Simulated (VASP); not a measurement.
# WS2 in VASP: notebook

WS2 is run at these levels: PBE+D3(BJ); tasks: single point, relaxation of cell and atoms.

Everything below comes from runs of VASP 6.6.1. Logs are shortened: lines on timing, memory, paths and dates and some standing lists are left out, and cuts for length are marked.

## 1. The cell of the first run

The cell holds a slab with vacuum, 3 atoms: a = 3.160 Å, b = 3.160 Å, c = 16.939 Å, α = 90.00°, β = 90.00°, γ = 120.00°.

## 2. Single point, PBE+D3(BJ)

Input file INCAR:

```
  PREC = Accurate
  ENCUT = 520
  EDIFF = 1E-7
  ISMEAR = 0
  SIGMA = 0.02
  LREAL = F
  LASPH = T
  NELM = 60
  ALGO = Normal
  ISIF = 2
  LWAVE = F
  LCHARG = F
  GGA = PE
  IVDW = 12
  NBANDS = 20
```

Input file KPOINTS:

```
Automatic mesh
0
Gamma
  12 12 2
```

Input file POSCAR:

```
WS2
1.0
    3.1597167033      0.0000000000      0.0000000000
   -1.5798583517      2.7363949339      0.0000000000
    0.0000000000      0.0000000000     16.9394647147
W S
1 2
Direct
    0.3333333333      0.6666666667      0.0000000000
    0.6666666667      0.3333333333      0.9069626067
    0.6666666667      0.3333333333      0.0930373933
```

Potentials or basis: VASP PAW PBE potentials, release 64 (W_sv, S).

On the command line:

```sh
cat potpaw_PBE.64/W_sv/POTCAR potpaw_PBE.64/S/POTCAR > POTCAR
mpirun -np 1 vasp_std > vasp.out
```

OUTCAR:

```text
PREC = Accurate
   ENCUT = 520
   EDIFF = 1E-7
   ISMEAR = 0
   LREAL = F
   LASPH = T
   NELM = 60
   ISIF = 2
   GGA = PE
   IVDW = 12
 IVDW          = 12

 ion  position               nearest neighbor table
   1  0.333  0.667  0.000-   2 2.41   3 2.41   2 2.41   3 2.41   2 2.41   3 2.41
   2  0.667  0.333  0.907-   1 2.41   1 2.41   1 2.41
   3  0.667  0.333  0.093-   1 2.41   1 2.41   1 2.41

  LATTYP: Found a hexagonal cell.
 ALAT       =     3.1597167033
 C/A-ratio  =     5.3610707242

  Lattice vectors:

 A1 = (   3.1597167033,   0.0000000000,   0.0000000000)
 A2 = (  -1.5798583517,   2.7363949339,   0.0000000000)
 A3 = (   0.0000000000,   0.0000000000,  16.9394647147)

Analysis of symmetry for initial positions (statically):
=====================================================================
 Subroutine PRICEL returns:
 Original cell was already a primitive cell.

 Routine SETGRP: Setting up the symmetry group for a
 hexagonal supercell.

 Subroutine GETGRP returns: Found 12 space group operations
 (whereof 12 operations were pure point group operations)
 out of a pool of 24 trial point group operations.

The static configuration has the point symmetry D_3h.

Analysis of symmetry for dynamics (positions and initial velocities):
=====================================================================
 Subroutine PRICEL returns:
 Original cell was already a primitive cell.

 Routine SETGRP: Setting up the symmetry group for a
 hexagonal supercell.

 Subroutine GETGRP returns: Found 12 space group operations
 (whereof 12 operations were pure point group operations)
 out of a pool of 24 trial point group operations.

The dynamic configuration has the point symmetry D_3h.

 Subroutine INISYM returns: Found 12 space group operations
 (whereof 12 operations are pure point group operations),
 and found     1 'primitive' translations

----------------------------------------------------------------------------------------

                                     Primitive cell

  volume of cell :     146.4626

  direct lattice vectors                    reciprocal lattice vectors
     3.159716703  0.000000000  0.000000000     0.316484069  0.182722163  0.000000000
    -1.579858352  2.736394934  0.000000000     0.000000000  0.365444325  0.000000000
[... 84 lines left out ...]
   LASPH  =      T    aspherical Exc in radial PAW
   ENCUT  =  520.0 eV  38.22 Ry    6.18 a.u.   5.87  5.87 31.50*2*pi/ulx,y,z
   NELM   =     60;   NELMIN=  2; NELMDL= -5     # of ELM steps
   EDIFF  = 0.1E-06   stopping-criterion for ELM
   LREAL  =      F    real-space projection
   EDIFFG = 0.1E-05   stopping-criterion for IOM
   NSW    =      0    number of steps for IOM
   IBRION =     -1    ionic relax: 0-MD 1-quasi-New 2-CG
   NFREE  =      0    steps in history (QN), initial steepest desc. (CG)
   ISIF   =      2    stress and relaxation
   ISYM   =      2    0-nonsym 1-usesym 2-fastsym
   POTIM  = 0.5000    time-step for ionic-motion
   TEBEG  =    0.0;   TEEND  =   0.0 temperature during run
   PSTRESS=    0.0 pullay stress
   NELECT =      26.0000    total number of electrons
   NUPDOWN=      -1.0000    fix difference up-down
   EMIN   =  10.00;   EMAX   =-10.00  energy-range for DOS
   EFERMI =   0.00;   METHOD = LEGACY
   ISMEAR =     0;   SIGMA  =   0.02  broadening in eV -4-tet -1-fermi 0-gaus
   EFERMI_NEDOS =   21; number of points for ismear=-14 and -15
   IALGO  =     38    algorithm
   IMIX   =      4    mixing-type and parameters
     AMIX     =   0.40;   BMIX     =  1.00
     AMIX_MAG =   1.60;   BMIX_MAG =  1.00
  volume/ion in A,a.u.               =      48.82       329.46
  Fermi-wavevector in a.u.,A,eV,Ry     =   0.920076  1.738692 11.517876  0.846540
  Thomas-Fermi vector in A             =   2.045341
   LORBIT       =      0    0 simple, 1 ext, 2 COOP (PROOUT), +10 PAW based schemes
   GGA     = PE    functional components
   LHFCALC =     F    Hartree Fock is set to
   AEXX    =    0.0000 exact exchange contribution
   IVDW    =    12    specifies the selected vdW correction
   LEPSILON=     F    determine dielectric tensor
   LRPA    =     F    only Hartree local field effects (RPA)
 non-spin polarized calculation
 Gauss-broadening in eV      SIGMA  =   0.02
  energy-cutoff  :      520.00
  volume of cell :      146.46
 maximum number of plane-waves:      3986
 NGX is ok and might be reduce to    24
   NGX = 11   NGY = 11   NGZ = 63

 number of electron      25.9999999 magnetization

 Free energy of the ion-electron system (eV)
  ---------------------------------------------------
  ext. energy  EPLUGINS =         0.00000000
  ---------------------------------------------------
  free energy    TOTEN  =       -23.66661409 eV

  energy without entropy =      -23.66661409  energy(sigma->0) =      -23.66661409

 E-fermi :  -0.9770     XC(G=0):  -4.5876

 val. band max:       -1.1108934929   @ k =   0.3333   0.3333   0.0000
 cond. band min:       0.8114292133   @ k =   0.3333   0.3333   0.0000
 fundamental gap:      1.9223227061
 Fermi energy:        -0.9770266318

 k-point     1 :       0.0000    0.0000    0.0000
  band No.  band energies     occupation
      1     -75.1189      2.00000
      2     -39.3700      2.00000
      3     -39.1966      2.00000
      4     -39.1966      2.00000
      5     -15.9328      2.00000
      6     -14.3088      2.00000
[... 541 lines left out ...]
     19       6.0241      0.00000
     20       6.2380      0.00000

 [... further k-points ...]

------------------------ aborting loop because EDIFF is reached ----------------------------------------

 Edisp (eV)   -0.93226

 E8    (eV) :    -0.4184

  FORCE on cell =-STRESS in cart. coord.  units (eV):
  Direction    XX          YY          ZZ          XY          YZ          ZX
  --------------------------------------------------------------------------------------
  -------------------------------------------------------------------------------------
  Total      -0.02194    -0.02194    -0.03104     0.00000     0.00000     0.00000
  in kB      -0.24001    -0.24001    -0.33958     0.00000     0.00000     0.00000
  external pressure =       -0.27 kB  Pullay stress =        0.00 kB

 VOLUME and BASIS-vectors are now :
 -----------------------------------------------------------------------------
  energy-cutoff  :      520.00
  volume of cell :      146.46
      direct lattice vectors                 reciprocal lattice vectors
     3.159716703  0.000000000  0.000000000     0.316484069  0.182722163  0.000000000
    -1.579858352  2.736394934  0.000000000     0.000000000  0.365444325  0.000000000
     0.000000000  0.000000000 16.939464715     0.000000000  0.000000000  0.059033743

 POSITION                                       TOTAL-FORCE (eV/Angst)
 -----------------------------------------------------------------------------------
     -0.00000      1.82426      0.00000         0.000000      0.000000      0.000000
      1.57986      0.91213     15.36346        -0.000000      0.000000     -0.002917
      1.57986      0.91213      1.57600         0.000000     -0.000000      0.002917
 -----------------------------------------------------------------------------------
    total drift:                               -0.000000      0.000000     -0.000000

  FREE ENERGIE OF THE ION-ELECTRON SYSTEM (eV)
  ---------------------------------------------------
  free  energy   TOTEN  =       -24.5988710189 eV

  energy  without entropy=      -24.5988710189  energy(sigma->0) =      -24.59887102
```

OSZICAR:

```text
N       E                     dE             d eps       ncg     rms          rms(c)
DAV:   1     0.177668811571E+03    0.17767E+03   -0.13795E+04  1824   0.108E+03
DAV:   2    -0.112943238809E+02   -0.18896E+03   -0.18299E+03  1972   0.257E+02
DAV:   3    -0.247886453449E+02   -0.13494E+02   -0.13401E+02  2020   0.667E+01
[... 14 lines left out ...]
DAV:  18    -0.236665987214E+02   -0.33911E-04   -0.22342E-06  1788   0.603E-03    0.120E-02
DAV:  19    -0.236666058972E+02   -0.71758E-05   -0.29018E-07  1708   0.233E-03    0.657E-03
DAV:  20    -0.236666124946E+02   -0.65974E-05   -0.51747E-07  1684   0.243E-03    0.212E-03
DAV:  21    -0.236666140393E+02   -0.15447E-05   -0.94985E-08  1600   0.116E-03    0.374E-03
DAV:  22    -0.236666140902E+02   -0.50940E-07   -0.96163E-09  1264   0.550E-04
   1 F= -.24598871E+02 E0= -.24598871E+02  d E =-.546171E-23
```

Wall time 89 s (1 thread of Intel Xeon Platinum 8488C (Sapphire Rapids), shared host); peak memory 0.3 GiB.

Results:

```yaml
Free_energy: -24.5989 eV
Band_gap_on_the_k_mesh: 1.92 eV
Dispersion_energy_per_atom: -0.311 eV
```

Forces on the atoms (eV/Å):
```
W    0.000  0.000  0.000
S    0.000  0.000 -0.003
S    0.000  0.000  0.003
```

Caveat: there is no dipole correction, which matters where the two faces differ; spin-orbit coupling is left out, which moves the levels of the heavy elements.

## 3. Relaxation of cell and atoms, PBE+D3(BJ)

This run uses another cell than the first one.

Input file INCAR:

```
SYSTEM = WS2
PREC     = Accurate       ! precision mode
ENCUT    = 600            ! plane-wave cutoff, eV
EDIFF    = 1E-6           ! SCF threshold, eV
ISMEAR   = 0              ! smearing method
SIGMA    = 0.02           ! smearing width, eV
LREAL    = .False.        ! projectors in reciprocal space
LASPH    = .True.         ! aspherical terms in the spheres
NELM     = 100            ! most SCF steps
ALGO     = Normal         ! electronic algorithm
ISIF     = 3              ! what is computed and relaxed
LWAVE    = .False.        ! write WAVECAR
LCHARG   = .False.        ! write CHGCAR
GGA      = PE             ! functional
IVDW     = 12             ! dispersion correction
IBRION   = 2              ! ionic algorithm
NSW      = 90             ! ionic steps
EDIFFG   = -0.02          ! ionic threshold
```

Input file KPOINTS:

```
Automatic mesh
0
Gamma
  12 12 2
  0 0 0
```

Input file POSCAR:

```
WS2
1.0
    3.1835163552      0.0000000000      0.0000000000
   -1.5917581776      2.7570060369      0.0000000000
    0.0000000000      0.0000000000     16.9505778900
W S
1 2
Direct
    0.3333333300      0.6666666700      0.0000000000
    0.6666666700      0.3333333300      0.9079994900
    0.6666666700      0.3333333300      0.0920005100
```

Potentials or basis: VASP PAW PBE potentials, release 64 (W_sv, S).

On the command line:

```sh
cat potpaw_PBE.64/W_sv/POTCAR potpaw_PBE.64/S/POTCAR > POTCAR
mpirun -np 1 vasp_std > vasp.out
```

OUTCAR:

```text
SYSTEM = WS2
   PREC = Accurate
   ENCUT = 600
   EDIFF = 1E-6
   ISMEAR = 0
   LREAL = .False.
   LASPH = .True.
   NELM = 100
   ISIF = 3
   GGA = PE
   IVDW = 12
   IBRION = 2
   NSW = 90
   EDIFFG = -0.02
 IVDW          = 12

 ion  position               nearest neighbor table
   1  0.333  0.667  0.000-   2 2.41   3 2.41   2 2.41   3 2.41   2 2.41   3 2.41
   2  0.667  0.333  0.908-   1 2.41   1 2.41   1 2.41
   3  0.667  0.333  0.092-   1 2.41   1 2.41   1 2.41

  LATTYP: Found a hexagonal cell.
 ALAT       =     3.1835163552
 C/A-ratio  =     5.3244827413

  Lattice vectors:

 A1 = (   3.1835163552,   0.0000000000,   0.0000000000)
 A2 = (  -1.5917581776,   2.7570060369,   0.0000000000)
 A3 = (   0.0000000000,   0.0000000000,  16.9505778900)

Analysis of symmetry for initial positions (statically):
=====================================================================
 Subroutine PRICEL returns:
 Original cell was already a primitive cell.

 Routine SETGRP: Setting up the symmetry group for a
 hexagonal supercell.

 Subroutine GETGRP returns: Found 12 space group operations
 (whereof 12 operations were pure point group operations)
 out of a pool of 24 trial point group operations.

The static configuration has the point symmetry D_3h.

Analysis of symmetry for dynamics (positions and initial velocities):
[... 146 lines left out ...]
 Gauss-broadening in eV      SIGMA  =   0.02
  energy-cutoff  :      600.00
  volume of cell :      148.77
 maximum number of plane-waves:      5001
 NGX is ok and might be reduce to    28
   NGX = 13   NGY = 13   NGZ = 67

--------------------------------------- Ionic step        1  -------------------------------------------

 number of electron      26.0000000 magnetization

 Free energy of the ion-electron system (eV)
  ---------------------------------------------------
  ext. energy  EPLUGINS =         0.00000000
  ---------------------------------------------------
  free energy    TOTEN  =       -23.67201513 eV

  energy without entropy =      -23.67201513  energy(sigma->0) =      -23.67201513

------------------------ aborting loop because EDIFF is reached ----------------------------------------

 Edisp (eV)   -0.92085

 E8    (eV) :    -0.4133
[... 73 lines left out ...]
--------------------------------------- Ionic step        3  -------------------------------------------

 number of electron      26.0000000 magnetization

 Free energy of the ion-electron system (eV)
  ---------------------------------------------------
  ext. energy  EPLUGINS =         0.00000000
  ---------------------------------------------------
  free energy    TOTEN  =       -23.66767154 eV

  energy without entropy =      -23.66767154  energy(sigma->0) =      -23.66767154

 E-fermi :  -1.0047     XC(G=0):  -4.5304

 val. band max:       -1.1433872024   @ k =   0.3333   0.3333   0.5000
 cond. band min:       0.7789908416   @ k =   0.3333   0.3333   0.0000
 fundamental gap:      1.9223780439
 Fermi energy:        -1.0047061102

 k-point     1 :       0.0000    0.0000    0.0000
  band No.  band energies     occupation
      1     -75.1521      2.00000
      2     -39.4029      2.00000
      3     -39.2296      2.00000
      4     -39.2296      2.00000
      5     -15.9637      2.00000
      6     -14.3408      2.00000
[... 457 lines left out ...]
      4     -39.2928      2.00000
      5     -14.4488      2.00000
      6     -13.7823      2.00000
[... 9 lines left out ...]
     16       2.5328      0.00000
     17       3.3618      0.00000

 [... further k-points ...]

------------------------ aborting loop because EDIFF is reached ----------------------------------------

 Edisp (eV)   -0.93203

 E8    (eV) :    -0.4184
[... 26 lines left out ...]
  FREE ENERGIE OF THE ION-ELECTRON SYSTEM (eV)
  ---------------------------------------------------
  free  energy   TOTEN  =       -24.5997000320 eV

  energy  without entropy=      -24.5997000320  energy(sigma->0) =      -24.59970003

 reached required accuracy - stopping structural energy minimisation
```

CONTCAR:

```text
WS2
   1.00000000000000
     3.1598712103909872    0.0000000000000000    0.0000000000000000
    -1.5799356051954936    2.7365287408207135   -0.0000000000000000
     0.0000000000000000    0.0000000000000000   17.0610547230444212
  W               S
     1     2
Direct
     0.3333333300000021    0.6666666699999979    1.0000000000000000
     0.6666666699999979    0.3333333300000021    0.9076124642388586
     0.6666666699999979    0.3333333300000021    0.0923875357611414

  0.00000000E+00  0.00000000E+00  0.00000000E+00
  0.00000000E+00  0.00000000E+00  0.00000000E+00
  0.00000000E+00  0.00000000E+00  0.00000000E+00
```

Wall time 4.7 min (1 thread of Intel Xeon Platinum 8488C (Sapphire Rapids), shared host); peak memory 0.41 GiB.

Results:

* Free energy: -24.5997 eV
* Relaxed cell: a = 3.160 Å, b = 3.160 Å, c = 17.061 Å, α = 90.00°, β = 90.00°, γ = 120.00°
* Space group after relaxing (to 0.1 Å): P-6m2 (No. 187)
* Energy gained by relaxing: 2.3 meV/atom
* Ionic steps: 3
* Largest force after relaxing: 0.004 eV/Å
* Band gap on the k mesh: 1.92 eV
* Dispersion energy per atom: -0.311 eV

Forces in eV/Å, atoms in the order of the input:
```
W    0.000  0.000  0.000
S    0.000  0.000  0.004
S    0.000  0.000 -0.004
```

The path:
```
step  energy change (eV)  largest force (eV/Å)  pressure (GPa)  volume (Å³)
   1              0.0000                0.1635           -0.22       148.77
   2             -0.0065                0.0373            0.02       147.27
   3             -0.0068                0.0037           -0.02       147.53
```

Final structure:
```
W S
1.0
     3.15987    0.00000    0.00000
    -1.57994    2.73653    0.00000
     0.00000    0.00000   17.06105
W S
1 2
Direct
  0.33333 0.66667 0.00000
  0.66667 0.33333 0.90761
  0.66667 0.33333 0.09239
```

Caveat: there is no dipole correction, which matters where the two faces differ; the relaxation moved the vacuum too, so the length across it says nothing of the material; spin-orbit coupling is left out, which moves the levels of the heavy elements.
